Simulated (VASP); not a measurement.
Write the native input for VASP 6.6.1 that does the following.

```
Task                   : single point
Functional             : LDA
Potentials or basis    : VASP PAW LDA potentials, release 64 (Rb_sv)
Cutoff                 : 500 eV
k mesh                 : 7 × 7 × 7
Occupations            : fermi-dirac, width 0.1 eV
Spin                   : no spin polarisation
Dipole correction      : no
Further INCAR settings : ALGO = Normal; EDIFF = 1e-06; NBANDS = 10
```

The structure of Rb lies in POSCAR:

```
Rb
1.0
    0.0000000000      3.7344694792      3.7344694792
    3.7344694792      0.0000000000      3.7344694792
    3.7344694792      3.7344694792      0.0000000000
Rb
1
Direct
    0.0000000000      0.0000000000      0.0000000000
```

This isn't the form of Rb at room conditions, which is bcc.

The input as run:

INCAR

```
  PREC = Accurate
  ENCUT = 500
  EDIFF = 1E-6
  ISMEAR = -1
  SIGMA = 0.1
  LREAL = False
  LASPH = True
  NELM = 120
  ALGO = Normal
  ISIF = 2
  LWAVE = False
  LCHARG = False
  NBANDS = 10
  GGA_COMPAT = False
```

KPOINTS

```
regular mesh
0
Gamma
  7 7 7
```

Potentials or basis: VASP PAW LDA potentials, release 64 (Rb_sv).

Run with:

```bash
$ cat potpaw_LDA.64/Rb_sv/POTCAR > POTCAR
$ mpirun -np 1 vasp_std > vasp.out
```

Results of the run:

```json
{"Pressure": "-0.6 GPa", "Band gap on the k mesh": "zero (an odd number of electrons rules out a gap without spin polarisation)"}
```

It took 21 s on 1 thread of Intel Xeon 8259CL, on a shared host, peak memory 0.19 GiB.
